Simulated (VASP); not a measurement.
# CeC (Fm-3m) in VASP: electric field gradients with PBE

Aim: the electric field gradients of CeC with PBE.

Everything below comes from runs of VASP 6.6.1. Logs are shortened: lines on timing, memory, paths and dates and some standing lists are left out, and cuts for length are marked.

## Step 1: The cell of the first run

It takes space group Fm-3m (No. 225, cubic). Conventional cell: a = 5.192 Å, b = 5.192 Å, c = 5.192 Å, α = 90.00°, β = 90.00°, γ = 90.00°. Within 3.4 Å of Ce (site symmetry m-3m) lie 6 C at 2.60 Å. Within 3.4 Å of C (site symmetry m-3m) lie 6 Ce at 2.60 Å.

## Step 2: Electric field gradients, PBE

File INCAR:

```
SYSTEM = CeC
PREC = Accurate
ENCUT = 520
EDIFF = 1E-8
ISMEAR = -1
SIGMA = 0.03
LREAL = .FALSE.
LASPH = .TRUE.
NELM = 200
ALGO = Normal
ISIF = 2
LWAVE = .FALSE.
LCHARG = .FALSE.
GGA = PE
LEFG = .TRUE.
NBANDS = 15
GGA_COMPAT = .FALSE.
LMAXMIX = 6
```

File KPOINTS:

```
Automatic mesh
0
G
  12 12 12
  0 0 0
```

File POSCAR:

```
CeC
1.0
    0.0000000000      2.5960690000      2.5960690000
    2.5960690000      0.0000000000      2.5960690000
    2.5960690000      2.5960690000      0.0000000000
Ce C
1 1
Direct
    0.0000000000      0.0000000000      0.0000000000
    0.5000000000      0.5000000000      0.5000000000
```

Potentials or basis: VASP PAW PBE potentials, release 64 (Ce, C).

On the command line:

```bash
> cat potpaw_PBE.64/Ce/POTCAR potpaw_PBE.64/C/POTCAR > POTCAR
> mpirun -np 1 vasp_std > vasp.out
```

OUTCAR:

```text
SYSTEM = CeC
   PREC = Accurate
   ENCUT = 520
   EDIFF = 1E-8
   ISMEAR = -1
   LREAL = .FALSE.
   LASPH = .TRUE.
   NELM = 200
   ISIF = 2
   GGA = PE

 ion  position               nearest neighbor table
   1  0.000  0.000  0.000-   2 2.60   2 2.60   2 2.60   2 2.60   2 2.60   2 2.60
   2  0.500  0.500  0.500-   1 2.60   1 2.60   1 2.60   1 2.60   1 2.60   1 2.60

  LATTYP: Found a face centered cubic cell.
 ALAT       =     5.1921380000

  Lattice vectors:

 A1 = (   0.0000000000,   2.5960690000,   2.5960690000)
 A2 = (   2.5960690000,   0.0000000000,   2.5960690000)
 A3 = (   2.5960690000,   2.5960690000,   0.0000000000)

Analysis of symmetry for initial positions (statically):
=====================================================================
 Subroutine PRICEL returns:
 Original cell was already a primitive cell.

 Routine SETGRP: Setting up the symmetry group for a
 face centered cubic supercell.

 Subroutine GETGRP returns: Found 48 space group operations
 (whereof 48 operations were pure point group operations)
 out of a pool of 48 trial point group operations.

The static configuration has the point symmetry O_h .

Analysis of symmetry for dynamics (positions and initial velocities):
=====================================================================
 Subroutine PRICEL returns:
 Original cell was already a primitive cell.

 Routine SETGRP: Setting up the symmetry group for a
 face centered cubic supercell.

 Subroutine GETGRP returns: Found 48 space group operations
 (whereof 48 operations were pure point group operations)
 out of a pool of 48 trial point group operations.

The dynamic configuration has the point symmetry O_h .

 Subroutine INISYM returns: Found 48 space group operations
 (whereof 48 operations are pure point group operations),
 and found     1 'primitive' translations

----------------------------------------------------------------------------------------

                                     Primitive cell

  volume of cell :      34.9928

  direct lattice vectors                    reciprocal lattice vectors
     0.000000000  2.596069000  2.596069000    -0.192598887  0.192598887  0.192598887
     2.596069000  0.000000000  2.596069000     0.192598887 -0.192598887  0.192598887
     2.596069000  2.596069000  0.000000000     0.192598887  0.192598887 -0.192598887

  length of vectors
     3.671395989  3.671395989  3.671395989     0.333591058  0.333591058  0.333591058

  position of ions in fractional coordinates (direct lattice)
     0.000000000  0.000000000  0.000000000
     0.500000000  0.500000000  0.500000000

  ion indices of the primitive-cell ions
   primitive index   ion index
                 1           1
                 2           2

----------------------------------------------------------------------------------------

 KPOINTS: Automatic mesh

Automatic generation of k-mesh.
 Grid dimensions read from file:
 generate k-points for:   12   12   12

 Generating k-lattice:

  Cartesian coordinates                     Fractional coordinates (reciprocal lattice)
    -0.016049907  0.016049907  0.016049907     0.083333333  0.000000000  0.000000000
     0.016049907 -0.016049907  0.016049907     0.000000000  0.083333333  0.000000000
     0.016049907  0.016049907 -0.016049907     0.000000000  0.000000000  0.083333333

  Length of vectors
     0.027799255  0.027799255  0.027799255

  Shift w.r.t. Gamma in fractional coordinates (k-lattice)
     0.000000000  0.000000000  0.000000000

 Subroutine IBZKPT returns following result:
 ===========================================

 Found     72 irreducible k-points:

 Following reciprocal coordinates:
            Coordinates               Weight
  0.000000  0.000000  0.000000      1.000000
  0.083333  0.000000  0.000000      8.000000
  0.166667  0.000000  0.000000      8.000000
  0.250000  0.000000  0.000000      8.000000
  0.333333  0.000000  0.000000      8.000000
  0.416667  0.000000  0.000000      8.000000
[... 16 lines left out ...]
  0.500000  0.166667  0.000000     24.000000
 -0.416667  0.166667  0.000000     24.000000
 [... further k-points ...]
   k-points           NKPTS =     72   k-points in BZ     NKDIM =     72   number of bands    NBANDS=     15
   number of dos      NEDOS =    301   number of ions     NIONS =      2
   total plane-waves  NPLWV =  21952
   dimension x,y,z NGX =    28 NGY =   28 NGZ =   28
   dimension x,y,z NGXF=    56 NGYF=   56 NGZF=   56
   ions per type =               1   1
   NGX,Y,Z   is equivalent  to a cutoff of  12.68, 12.68, 12.68 a.u.
   NGXF,Y,Z  is equivalent  to a cutoff of  25.36, 25.36, 25.36 a.u.
 SYSTEM =  CeC
   PREC   = accura    normal or accurate (medium, high low for compatibility)
   ISTART =      0    job   : 0-new  1-cont  2-samecut
   ICHARG =      2    charge: 1-file 2-atom 10-const
   ISPIN  =      1    spin polarized calculation?
   LNONCOLLINEAR =      F non collinear calculations
   LSORBIT =      F    spin-orbit coupling
   LASPH  =      T    aspherical Exc in radial PAW
   ENCUT  =  520.0 eV  38.22 Ry    6.18 a.u.   6.83  6.83  6.83*2*pi/ulx,y,z
   NELM   =    200;   NELMIN=  2; NELMDL= -5     # of ELM steps
   EDIFF  = 0.1E-07   stopping-criterion for ELM
   LREAL  =      F    real-space projection
   EDIFFG = 0.1E-06   stopping-criterion for IOM
   NSW    =      0    number of steps for IOM
   IBRION =     -1    ionic relax: 0-MD 1-quasi-New 2-CG
   NFREE  =      0    steps in history (QN), initial steepest desc. (CG)
   ISIF   =      2    stress and relaxation
   ISYM   =      2    0-nonsym 1-usesym 2-fastsym
   POTIM  = 0.5000    time-step for ionic-motion
   TEBEG  =    0.0;   TEEND  =   0.0 temperature during run
   PSTRESS=    0.0 pullay stress
   NELECT =      16.0000    total number of electrons
   NUPDOWN=      -1.0000    fix difference up-down
   EMIN   =  10.00;   EMAX   =-10.00  energy-range for DOS
   EFERMI =   0.00;   METHOD = LEGACY
   ISMEAR =    -1;   SIGMA  =   0.03  broadening in eV -4-tet -1-fermi 0-gaus
   EFERMI_NEDOS =   21; number of points for ismear=-14 and -15
   IALGO  =     38    algorithm
   IMIX   =      4    mixing-type and parameters
     AMIX     =   0.40;   BMIX     =  1.00
     AMIX_MAG =   1.60;   BMIX_MAG =  1.00
  volume/ion in A,a.u.               =      17.50       118.07
  Fermi-wavevector in a.u.,A,eV,Ry     =   1.261213  2.383348 21.642235  1.590659
  Thomas-Fermi vector in A             =   2.394684
   LORBIT       =      0    0 simple, 1 ext, 2 COOP (PROOUT), +10 PAW based schemes
   GGA     = PE    functional components
   LHFCALC =     F    Hartree Fock is set to
   AEXX    =    0.0000 exact exchange contribution
   IVDW    =     0    specifies the selected vdW correction
   LEPSILON=     F    determine dielectric tensor
   LRPA    =     F    only Hartree local field effects (RPA)
 non-spin polarized calculation
  energy-cutoff  :      520.00
  volume of cell :       34.99
 maximum number of plane-waves:       960
   NGX = 13   NGY = 13   NGZ = 13

 number of electron      16.0000000 magnetization

 Free energy of the ion-electron system (eV)
  ---------------------------------------------------
  ext. energy  EPLUGINS =         0.00000000
  ---------------------------------------------------
  free energy    TOTEN  =       -15.26573811 eV

  energy without entropy =      -15.26134110  energy(sigma->0) =      -15.26353960

 E-fermi :   7.3814     XC(G=0): -11.2640

 val. band max:        7.3760977910   @ k =   0.4167   0.3333   0.0833
 cond. band min:       7.3970252699   @ k =   0.4167   0.4167   0.0000
 fundamental gap:      0.0209274789
 Fermi energy:         7.3814324566

 k-point     1 :       0.0000    0.0000    0.0000
  band No.  band energies     occupation
      1     -26.5898      2.00000
      2      -8.5885      2.00000
      3      -8.5885      2.00000
      4      -8.5885      2.00000
      5      -1.7241      2.00000
      6       6.7518      2.00000
      7       6.7518      2.00000
      8       6.7518      2.00000
      9       7.6419      0.00034
     10       8.3032      0.00000
     11       8.3032      0.00000
     12       8.3032      0.00000
     13       9.6560      0.00000
     14       9.6560      0.00000
[... 401 lines left out ...]
      2     -10.1529      2.00000
      3      -9.0408      2.00000
      4      -8.7842      2.00000
      5       0.1077      2.00000
      6       4.7324      2.00000
      7       5.7894      2.00000
      8       6.3004      2.00000
      9       7.8899      0.00000
     10       7.9173      0.00000
     11       7.9446      0.00000
     12       8.1979      0.00000
     13       8.2118      0.00000
     14       8.2791      0.00000
     15       8.3450      0.00000

 [... further k-points ...]

------------------------ aborting loop because EDIFF is reached ----------------------------------------

  FORCE on cell =-STRESS in cart. coord.  units (eV):
  Direction    XX          YY          ZZ          XY          YZ          ZX
  --------------------------------------------------------------------------------------
  -------------------------------------------------------------------------------------
  Total        0.0094319      0.0094319      0.0094319      0.0000000      0.0000000     -0.0000000
  in kB        0.4318473      0.4318473      0.4318473      0.0000000      0.0000000     -0.0000000
  external PRESSURE =       0.4318473 kB  Pullay stress =       0.0000000 kB

 VOLUME and BASIS-vectors are now :
 -----------------------------------------------------------------------------
  energy-cutoff  :      520.00
  volume of cell :       34.99
      direct lattice vectors                 reciprocal lattice vectors
     0.000000000  2.596069000  2.596069000    -0.192598887  0.192598887  0.192598887
     2.596069000  0.000000000  2.596069000     0.192598887 -0.192598887  0.192598887
     2.596069000  2.596069000  0.000000000     0.192598887  0.192598887 -0.192598887

 POSITION                                       TOTAL-FORCE (eV/Angst)
 -----------------------------------------------------------------------------------
      0.00000      0.00000      0.00000         0.000000      0.000000     -0.000000
      2.59607      2.59607      2.59607        -0.000000      0.000000      0.000000
 -----------------------------------------------------------------------------------
    total drift:                                0.000000      0.000000      0.000000

  FREE ENERGIE OF THE ION-ELECTRON SYSTEM (eV)
  ---------------------------------------------------
  free  energy   TOTEN  =       -15.2657381064 eV

  energy  without entropy=      -15.2613410988  energy(sigma->0) =      -15.26353960

 Electric field gradients (V/A^2)
---------------------------------------------------------------------
 ion       V_xx      V_yy      V_zz      V_xy      V_xz      V_yz
---------------------------------------------------------------------
   1       0.000     0.000    -0.000     0.000     0.000     0.000
   2      -0.000    -0.000    -0.000     0.000     0.000     0.000
---------------------------------------------------------------------

 Electric field gradients after diagonalization (V/A^2)
 (convention: |V_zz| > |V_xx| > |V_yy|)
----------------------------------------------------------------------
 ion       V_xx      V_yy      V_zz     asymmetry (V_yy - V_xx)/ V_zz
----------------------------------------------------------------------
   1      -0.000    -0.000     0.001       0.000
   2      -0.000    -0.000     0.001       0.000
----------------------------------------------------------------------

           NMR quadrupolar parameters

 Cq : quadrupolar parameter    Cq=e*Q*V_zz/h
 eta: asymmetry parameters     (V_yy - V_xx)/ V_zz
 Q  : nuclear electric quadrupole moment in mb (millibarn)
----------------------------------------------------------------------
 ion       Cq(MHz)       eta       Q (mb)
----------------------------------------------------------------------
   1       0.000       0.000       1.000
   2       0.000       0.000       1.000
----------------------------------------------------------------------
```

It took 62 s on 1 thread of Intel Xeon Platinum 8375C at 2.90GHz (Ice Lake), shared host; peak memory 0.2 GiB.

What came out:

* Free energy: -15.2657 eV
* Pressure: 0.0 GPa
* Band gap on the k mesh: zero (band 8 reaches 7.52 eV, above the bottom of band 9 at 7.10 eV)

Caveat: without QUAD_EFG the Cq values of the log hold for a quadrupole moment of 1 mb, not for the nuclei; spin-orbit coupling is left out, which moves the levels of the heavy elements; without U or exact exchange the f levels are misplaced, which can close gaps and shift moments and volumes. Spin polarisation is off, so any magnetic state and its effect on volume and gap are missing.
